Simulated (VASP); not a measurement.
# BN (Cm) in VASP: a series of runs, part 2 of 2

VASP 6.6.1. The steps go on from the part before.

### 3 Single point, r2SCAN (the part above a cut slid along it)

POSCAR

```
BN
1.0
    1.8130010000     -1.8130010000      0.0000000000
    1.8130010000      0.0000000000     -1.8130010000
    7.5540499666      7.1009810167      7.1009810167
B N
6 6
Direct
    0.6614631933      0.6614631933      0.0624666667
   -0.0746201400     -0.0746201400      0.8958000000
    0.3142465267      0.3142465267      0.2291333333
    0.6198131933      0.6198131933      0.5624666667
   -0.0329701400     -0.0329701400      0.3958000000
    0.2725965267      0.2725965267      0.7291333333
    0.6302256933      0.6302256933      0.4374666667
    0.9774423600      0.9774423600      0.2708000000
    0.2830090267      0.2830090267      0.6041333333
    0.5885756933      0.5885756933      0.9374666667
   -0.0642076400     -0.0642076400      0.7708000000
    0.3246590267      0.3246590267      0.1041333333
```

INCAR.step1

```
  PREC = Accurate
  ENCUT = 520
  ISMEAR = 0
  SIGMA = 0.05
  LREAL = F
  LASPH = T
  NELM = 60
  NBANDS = 36
  GGA = PE
  ALGO = Normal
  EDIFF = 1E-4
  LWAVE = T
  LCHARG = F
```

INCAR.step2

```
  PREC = Accurate
  ENCUT = 520
  EDIFF = 1E-7
  ISMEAR = 0
  SIGMA = 0.05
  LREAL = F
  LASPH = T
  NELM = 60
  ALGO = Normal
  ISIF = 2
  LWAVE = F
  LCHARG = F
  METAGGA = R2SCAN
  LMIXTAU = T
  NBANDS = 36
  ISTART = 1
```

KPOINTS

```
regular mesh
0
Gamma
  10 10 2
```

Potentials or basis: VASP PAW PBE potentials, release 64 (B, N).

Launch:

```sh
$ cat potpaw_PBE.64/B/POTCAR potpaw_PBE.64/N/POTCAR > POTCAR
$ cp INCAR.step1 INCAR
$ mpirun -np 1 vasp_std > vasp.out
$ cp INCAR.step2 INCAR
$ mpirun -np 1 vasp_std > vasp.out
```

OUTCAR:

```text
PREC = Accurate
   ENCUT = 520
   EDIFF = 1E-7
   ISMEAR = 0
   LREAL = F
   LASPH = T
   NELM = 60
   ISIF = 2
   METAGGA = R2SCAN
   ISTART = 1

 ion  position               nearest neighbor table
   1  0.661  0.661  0.062-  12 1.57  12 1.57  12 1.57  10 1.61
   2  0.925  0.925  0.896-  11 1.57  10 1.57  10 1.57  10 1.57
   3  0.314  0.314  0.229-  12 1.57   8 1.57   8 1.57   8 1.57
   4  0.620  0.620  0.562-   9 1.57   9 1.57   9 1.57   7 1.57
   5  0.967  0.967  0.396-   8 1.57   7 1.57   7 1.57   7 1.57
   6  0.273  0.273  0.729-   9 1.57  11 1.57  11 1.57  11 1.57
   7  0.630  0.630  0.437-   4 1.57   5 1.57   5 1.57   5 1.57
   8  0.977  0.977  0.271-   5 1.57   3 1.57   3 1.57   3 1.57
   9  0.283  0.283  0.604-   4 1.57   4 1.57   4 1.57   6 1.57
  10  0.589  0.589  0.937-   2 1.57   2 1.57   2 1.57   1 1.61
  11  0.936  0.936  0.771-   2 1.57   6 1.57   6 1.57   6 1.57
  12  0.325  0.325  0.104-   1 1.57   1 1.57   1 1.57   3 1.57

  LATTYP: Found a base centered monoclinic cell.
 ALAT       =     4.4409273532
 B/A-ratio  =     0.5773502692
 C/A-ratio  =     2.8296534929
 COS(beta)  =    -0.0294382334

  Lattice vectors:

 A1 = (  -1.8130010000,   1.8130010000,   0.0000000000)
 A2 = (  -1.8130010000,   0.0000000000,   1.8130010000)
 A3 = (   7.5540499666,   7.1009810167,   7.1009810167)

Analysis of symmetry for initial positions (statically):
=====================================================================
 Subroutine PRICEL returns:
 Original cell was already a primitive cell.

 Routine SETGRP: Setting up the symmetry group for a
 base centered monoclinic supercell.

 Subroutine GETGRP returns: Found  2 space group operations
 (whereof  2 operations were pure point group operations)
 out of a pool of  4 trial point group operations.

The static configuration has the point symmetry C_1h.

[... 158 lines left out ...]
   LHFCALC =     F    Hartree Fock is set to
   AEXX    =    0.0000 exact exchange contribution
   IVDW    =     0    specifies the selected vdW correction
   LEPSILON=     F    determine dielectric tensor
   LRPA    =     F    only Hartree local field effects (RPA)
 non-spin polarized calculation
 Gauss-broadening in eV      SIGMA  =   0.05
  energy-cutoff  :      520.00
  volume of cell :       71.51
 maximum number of plane-waves:      1948
   NGX =  9   NGY =  9   NGZ = 47

 number of electron      47.9999993 magnetization

 Free energy of the ion-electron system (eV)
  ---------------------------------------------------
  ext. energy  EPLUGINS =         0.00000000
  ---------------------------------------------------
  free energy    TOTEN  =      -114.56055245 eV

  energy without entropy =     -114.56055245  energy(sigma->0) =     -114.56055245

 E-fermi :   7.7356     XC(G=0): -13.6024

 val. band max:        7.4422668623   @ k =   0.0000   0.0000   0.0000
 cond. band min:      11.9295712225   @ k =   0.5000   0.0000   0.0000
 fundamental gap:      4.4873043603
 Fermi energy:         7.7355944715

 k-point     1 :       0.0000    0.0000    0.0000
  band No.  band energies     occupation
      1     -14.0523      2.00000
      2     -13.3789      2.00000
      3     -13.3349      2.00000
      4     -11.4788      2.00000
      5     -11.4334      2.00000
      6      -9.7824      2.00000
[... 925 lines left out ...]
     35      19.1573      0.00000
     36      19.6169      0.00000

 [... further k-points ...]

------------------------ aborting loop because EDIFF is reached ----------------------------------------

  FORCE on cell =-STRESS in cart. coord.  units (eV):
  Direction    XX          YY          ZZ          XY          YZ          ZX
  --------------------------------------------------------------------------------------
  -------------------------------------------------------------------------------------
  Total       -6.4133441      0.5000791      0.5000791     -0.8665052      3.0137423     -0.8665051
  in kB     -143.6877516     11.2040213     11.2040213    -19.4136139     67.5213819    -19.4136115
  external PRESSURE =     -40.4265697 kB  Pullay stress =       0.0000000 kB

 VOLUME and BASIS-vectors are now :
 -----------------------------------------------------------------------------
  energy-cutoff  :      520.00
  volume of cell :       71.51
      direct lattice vectors                 reciprocal lattice vectors
     1.813001000 -1.813001000  0.000000000     0.180028399 -0.371543277  0.180028399
     1.813001000  0.000000000 -1.813001000     0.180028399  0.180028399 -0.371543277
     7.554049967  7.100981017  7.100981017     0.045964306  0.045964306  0.045964306

 POSITION                                       TOTAL-FORCE (eV/Angst)
 -----------------------------------------------------------------------------------
      2.87034     -0.75566     -0.75566        -1.558207      0.762802      0.762802
     10.12235      4.68334      4.68334         0.032198     -0.079133     -0.079133
      2.87034      1.05734      1.05734        -0.085471      0.110831      0.110831
      6.49635      2.87034      2.87034         0.020400      0.023503      0.023503
      6.49635      1.05734      1.05734         0.013103      0.028068      0.028068
      6.49635      4.68334      4.68334         0.002388      0.030933      0.030933
      5.58984      1.96384      1.96384        -0.023420     -0.022098     -0.022098
      5.58984      0.15084      0.15084        -0.047502     -0.007408     -0.007408
      5.58984      3.77684      3.77684        -0.011154     -0.029024     -0.029024
      9.21585      5.58984      5.58984         1.749490     -1.003230     -1.003230
      9.21585      3.77684      3.77684         0.107713     -0.116258     -0.116258
      1.96384      0.15084      0.15084        -0.199537      0.301013      0.301013
 -----------------------------------------------------------------------------------
    total drift:                                0.001709      0.001137      0.001137

  FREE ENERGIE OF THE ION-ELECTRON SYSTEM (eV)
  ---------------------------------------------------
  free  energy   TOTEN  =      -114.5605524535 eV

  energy  without entropy=     -114.5605524535  energy(sigma->0) =     -114.56055245
```

OSZICAR.step1:

```text
N       E                     dE             d eps       ncg     rms          rms(c)
DAV:   1     0.177626846908E+03    0.17763E+03   -0.25510E+04  4464   0.131E+03
DAV:   2    -0.997344732600E+02   -0.27736E+03   -0.26376E+03  5692   0.300E+02
DAV:   3    -0.109880498105E+03   -0.10146E+02   -0.10096E+02  5920   0.564E+01
DAV:   4    -0.109963753215E+03   -0.83255E-01   -0.83137E-01  5912   0.532E+00
DAV:   5    -0.109964902188E+03   -0.11490E-02   -0.11483E-02  5872   0.577E-01    0.163E+01
DAV:   6    -0.104731967052E+03    0.52329E+01   -0.14333E+01  5556   0.181E+01    0.771E+00
DAV:   7    -0.104351593610E+03    0.38037E+00   -0.85510E-01  5704   0.499E+00    0.469E+00
DAV:   8    -0.104274253185E+03    0.77340E-01   -0.25095E-01  5204   0.269E+00    0.573E-01
DAV:   9    -0.104266848090E+03    0.74051E-02   -0.14605E-02  5764   0.684E-01    0.196E-01
DAV:  10    -0.104267319118E+03   -0.47103E-03   -0.21971E-03  5584   0.249E-01    0.695E-02
DAV:  11    -0.104267305808E+03    0.13310E-04   -0.26941E-04  4964   0.883E-02
   1 F= -.10426731E+03 E0= -.10426731E+03  d E =-.633006E-19
```

Wall time 7.2 min (1 thread of AMD EPYC 7R13 (Zen 3), shared host); peak memory 0.23 GiB.

Results:

| Quantity | Value |
| --- | --- |
| Free energy | -114.5606 eV |
| Pressure | -4.0 GPa |
| Largest force | 2.252 eV/Å |
| Band gap on the k mesh | 4.49 eV (least direct gap 6.32 eV) |

Forces on the atoms (eV/Å):
```
B   -1.558  0.763  0.763
B    0.032 -0.079 -0.079
B   -0.085  0.111  0.111
B    0.020  0.024  0.024
B    0.013  0.028  0.028
B    0.002  0.031  0.031
N   -0.023 -0.022 -0.022
N   -0.048 -0.007 -0.007
N   -0.011 -0.029 -0.029
N    1.749 -1.003 -1.003
N    0.108 -0.116 -0.116
N   -0.200  0.301  0.301
```

Caveat: the cell differs from its parent crystal (the part above a cut slid along it); the stress differs along the axes, from -14 to 1 GPa; the PAW data sets were made with another functional, which shifts forces and pressure a little. A k mesh can miss the band edges.

### 4 Single point, r2SCAN (the part above a cut slid along it)

POSCAR

```
BN
1.0
    1.8130010000     -1.8130010000      0.0000000000
    1.8130010000      0.0000000000     -1.8130010000
    8.1585045000      6.7987537500      6.7987537500
B N
6 6
Direct
    0.6510500000      0.6510500000      0.0624666667
   -0.2239500000     -0.2239500000      0.8958000000
    0.2760500000      0.2760500000      0.2291333333
    0.5260500000      0.5260500000      0.5624666667
   -0.0989500000     -0.0989500000      0.3958000000
    0.1510500000      0.1510500000      0.7291333333
    0.5573000000      0.5573000000      0.4374666667
    0.9323000000      0.9323000000      0.2708000000
    0.1823000000      0.1823000000      0.6041333333
    0.4323000000      0.4323000000      0.9374666667
   -0.1927000000     -0.1927000000      0.7708000000
    0.3073000000      0.3073000000      0.1041333333
```

INCAR.step1

```
SYSTEM = BN
  PREC = Accurate
  ENCUT = 520
  ISMEAR = 0
  SIGMA = 0.05
  LREAL = .False.
  LASPH = .True.
  NELM = 80
  NBANDS = 36
  GGA = PE
  ALGO = Normal
  EDIFF = 1E-4
  LWAVE = .True.
  LCHARG = .False.
```

INCAR.step2

```
SYSTEM = BN
  PREC = Accurate
  ENCUT = 520
  EDIFF = 1E-7
  ISMEAR = 0
  SIGMA = 0.05
  LREAL = .False.
  LASPH = .True.
  NELM = 80
  ALGO = Normal
  ISIF = 2
  LWAVE = .False.
  LCHARG = .True.
  METAGGA = R2SCAN
  LMIXTAU = .True.
  LELF = .True.
  LVHAR = .True.
  NBANDS = 36
  ISTART = 1
```

KPOINTS

```
Automatic mesh
0
Gamma
  10 10 2
  0 0 0
```

Launch:

```sh
$ cat potpaw_PBE.64/B/POTCAR potpaw_PBE.64/N/POTCAR > POTCAR
$ cp INCAR.step1 INCAR
$ mpirun -np 1 vasp_std > vasp.out
$ cp INCAR.step2 INCAR
$ mpirun -np 1 vasp_std > vasp.out
```

Run time: 7.2 min. Hardware: 1 thread of AMD EPYC 7R13 (Zen 3), shared host; peak memory 0.23 GiB.

It converged, with:

- Free energy: -111.5458 eV
- Pressure: -0.8 GPa
- Largest force: 4.895 eV/Å
- Band gap on the k mesh: 2.72 eV (least direct gap 3.56 eV)

Forces on the atoms (eV/Å):
```
B   -1.240  1.939  1.939
B    0.078 -0.307 -0.307
B    0.067  0.479  0.479
B    0.119  0.124  0.124
B    0.105  0.134  0.134
B    0.092  0.132  0.132
N   -0.126 -0.122 -0.122
N   -0.158 -0.090 -0.090
N   -0.106 -0.137 -0.137
N    0.871 -3.406 -3.406
N   -0.051 -0.391 -0.391
N    0.350  1.643  1.643
```

Stress tensor (GPa, compression positive):
```
-20.79   5.55   5.55
  5.55   9.20  17.00
  5.55  17.00   9.20
```

Levels at points of the mesh, in eV from the valence-band top:
```
           k point  band 20  band 21  band 22  band 23  band 24  band 25  band 26  band 27  band 28  band 29
(0.00, 0.00, 0.00)    -1.06    -1.03    -0.65    -0.57     0.00     6.64     8.14     8.55     8.90     9.12
(0.50, 0.00, 0.00)    -4.36    -3.61    -3.29    -2.78    -0.84     2.72     5.22     5.72     7.19     8.30
(0.50, 0.50, 0.00)    -3.83    -3.55    -3.11    -2.62    -1.68     3.31     4.62     6.01     6.79     8.48
(0.00, 0.00, 0.50)    -1.28    -1.15    -0.70    -0.54    -0.46     6.66     8.18     8.59     8.84     9.10
(0.50, 0.00, 0.50)    -3.94    -3.58    -3.15    -2.69    -0.92     2.86     4.73     6.19     7.05     8.43
(0.50, 0.50, 0.50)    -4.25    -3.47    -3.18    -2.73    -1.69     3.28     4.96     5.54     7.15     8.09
```

Caveat: the cell differs from its parent crystal (the part above a cut slid along it); the stress differs along the axes, from -21 to 9 GPa; the PAW data sets were made with another functional, which shifts forces and pressure a little.

### 5 Single point, r2SCAN (the part above a cut slid along it)

POSCAR

```
BN
1.0
    1.8130010000     -1.8130010000      0.0000000000
    1.8130010000      0.0000000000     -1.8130010000
    8.7629590334      6.4965264833      6.4965264833
B N
6 6
Direct
    0.6406368067      0.6406368067      0.0624666667
   -0.3732798600     -0.3732798600      0.8958000000
    0.2378534733      0.2378534733      0.2291333333
    0.4322868067      0.4322868067      0.5624666667
   -0.1649298600     -0.1649298600      0.3958000000
    0.0295034733      0.0295034733      0.7291333333
    0.4843743067      0.4843743067      0.4374666667
    0.8871576400      0.8871576400      0.2708000000
    0.0815909733      0.0815909733      0.6041333333
    0.2760243067      0.2760243067      0.9374666667
   -0.3211923600     -0.3211923600      0.7708000000
    0.2899409733      0.2899409733      0.1041333333
```

INCAR.step1

```
  PREC = Accurate
  ENCUT = 520
  ISMEAR = 0
  SIGMA = 0.05
  LREAL = F
  LASPH = T
  NELM = 60
  NBANDS = 36
  GGA = PE
  ALGO = Normal
  EDIFF = 1E-4
  LWAVE = T
  LCHARG = F
```

INCAR.step2

```
  PREC = Accurate
  ENCUT = 520
  EDIFF = 1E-6
  ISMEAR = 0
  SIGMA = 0.05
  LREAL = F
  LASPH = T
  NELM = 60
  ALGO = Normal
  ISIF = 2
  LWAVE = F
  LCHARG = F
  METAGGA = R2SCAN
  LMIXTAU = T
  NBANDS = 36
  ISTART = 1
```

KPOINTS

```
Automatic mesh
0
Gamma
  10 10 2
```

Launch:

```sh
$ cat potpaw_PBE.64/B/POTCAR potpaw_PBE.64/N/POTCAR > POTCAR
$ cp INCAR.step1 INCAR
$ mpirun -np 1 vasp_std > vasp.out
$ cp INCAR.step2 INCAR
$ mpirun -np 1 vasp_std > vasp.out
```

It took 7 min on 1 thread of AMD EPYC 7R13 (Zen 3), shared host; peak memory 0.23 GiB.

The run converged. Its results:

```
Free energy            : -111.3007 eV
Pressure               : -0.7 GPa
Largest force          : 4.072 eV/Å
Band gap on the k mesh : 2.58 eV (least direct gap 3.51 eV)
```

Forces on the atoms (eV/Å):
```
B    1.604  0.625  0.625
B   -0.638  0.065  0.065
B    0.648  0.232  0.232
B    0.131  0.128  0.128
B    0.142  0.127  0.127
B    0.132  0.122  0.122
N   -0.127 -0.132 -0.132
N   -0.102 -0.131 -0.131
N   -0.141 -0.131 -0.131
N   -3.557 -1.402 -1.402
N   -0.367 -0.261 -0.261
N    2.275  0.759  0.759
```

Stress tensor (GPa, compression positive):
```
14.45 11.63 11.63
11.63 -8.24  6.66
11.63  6.66 -8.24
```

Levels at points of the mesh, in eV from the valence-band top:
```csv
k point,band 20,band 21,band 22,band 23,band 24,band 25,band 26,band 27,band 28,band 29
"(0.00, 0.00, 0.00)",-1.05,-0.97,-0.58,-0.56,0.00,6.71,8.15,8.55,8.85,9.08
"(0.50, 0.00, 0.00)",-4.25,-3.48,-3.28,-2.74,-0.93,2.58,5.10,5.59,7.25,8.04
"(0.50, 0.50, 0.00)",-3.81,-3.56,-3.16,-2.60,-1.23,3.19,4.72,5.94,7.21,8.32
"(0.00, 0.00, 0.50)",-1.19,-1.15,-0.67,-0.51,-0.45,6.75,8.18,8.52,8.82,9.12
"(0.50, 0.00, 0.50)",-3.94,-3.54,-3.10,-2.66,-0.94,2.63,4.68,6.18,6.83,8.50
"(0.50, 0.50, 0.50)",-4.37,-3.68,-3.17,-2.73,-1.12,3.03,5.08,5.82,7.01,8.49
```

Caveat: the cell differs from its parent crystal (the part above a cut slid along it); the stress differs along the axes, from -8 to 14 GPa; the PAW data sets were made with another functional, which shifts forces and pressure a little.

### 6 The runs side by side

| cell | gap on the mesh (eV) | pressure (GPa) | largest force (eV/Å) |
| --- | --- | --- | --- |
| a = 2.564, b = 2.564, c = 13.095 Å, angles 75.8, 75.8, 60.0°, 12 atoms | 3.46 | -4.2 | 3.29 |
| a = 2.564, b = 2.564, c = 12.566 Å, angles 88.5, 88.5, 60.0°, 12 atoms | 4.49 | -4.0 | 2.25 |
| a = 2.564, b = 2.564, c = 12.610 Å, angles 85.6, 85.6, 60.0°, 12 atoms | 2.72 | -0.8 | 4.90 |
| a = 2.564, b = 2.564, c = 12.696 Å, angles 82.7, 82.7, 60.0°, 12 atoms | 2.58 | -0.7 | 4.07 |

Alike in all rows: task single point; level r2SCAN; potentials or basis VASP PAW PBE potentials, release 64 (B, N); no spin polarisation; k mesh 10 × 10 × 2; cutoff (eV) 520; smearing gaussian 0.05 eV.

Caveats: the PAW data sets were made with another functional, which shifts forces and pressure a little; the stress differs along the axes, from -8 to 4 GPa (at least some runs); the stress differs along the axes, from -14 to 1 GPa (at least some runs); the stress differs along the axes, from -21 to 9 GPa (at least some runs); the stress differs along the axes, from -8 to 14 GPa (at least some runs).

Total energies depend on the potentials used, so only differences within one code and one set of settings carry meaning.
